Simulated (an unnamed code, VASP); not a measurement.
One calculation of SiNi, two programs

```
CELL_PARAMETERS angstrom
4.46798 0.00000 0.00000
0.00000 4.46798 0.00000
0.00000 0.00000 4.46798
ATOMIC_POSITIONS crystal
Si 0.82062 0.82062 0.82062
Si 0.65354 0.15354 0.34646
Si 0.34646 0.65354 0.15354
Si 0.15354 0.34646 0.65354
Ni 0.14899 0.14899 0.14899
Ni 0.35101 0.85101 0.64899
Ni 0.64899 0.35101 0.85101
Ni 0.85101 0.64899 0.35101
```

Alike in both runs: task single point; functional PBEsol; k mesh 10 × 10 × 10; occupations gaussian, width 0.15 eV; no spin polarisation.

|  | VASP | unnamed code |
| --- | --- | --- |
| version | VASP 6.6.1 | unnamed code |
| potentials or method | VASP PAW PBE potentials, release 64 (Si, Ni) | scalar-relativistic, plane waves, PAW |
| plane-wave cutoff (eV) | 520 | 420 |
| valence electrons in the cell | 56 | 88 |

|  | VASP | unnamed code | unnamed code less VASP |
| --- | --- | --- | --- |
| gap on the k mesh at the Fermi level (eV) | none | none | - |
| pressure (GPa) | 1.8 | 1.6 | -0.23 |
| traceless stress, the component that is largest in VASP (GPa) | -0.18 | -0.19 | -0.009 |
| rms of the force components (eV/Å) | 0.571 | 0.563 | -0.0083 |

VASP's potentials were made for PBE, not for PBEsol. Atom by atom the forces differ by 0.008 eV/Å (rms over components). A gap of «none» marks a metal or a gap that the smearing closes. With one functional, cell and mesh, what is left measures potentials, basis and numerics. VASP's potentials hold 56 valence electrons a cell and the unnamed code's 88, so a difference there can come from the potentials and not from the codes.

How long it took:

- unnamed code: 31 s of wall time on 2 threads of an Intel Xeon Platinum 8259CL (Skylake/Cascade Lake), started by `dft run input.yaml --threads 2 --pin off --max-ram 5120MiB --backend cpu --events-out ev --progress --plain --runs-dir out`.

Each run was timed once on a shared host, so it is rough. A time includes anything else that the run computed. The unnamed code was a development build.
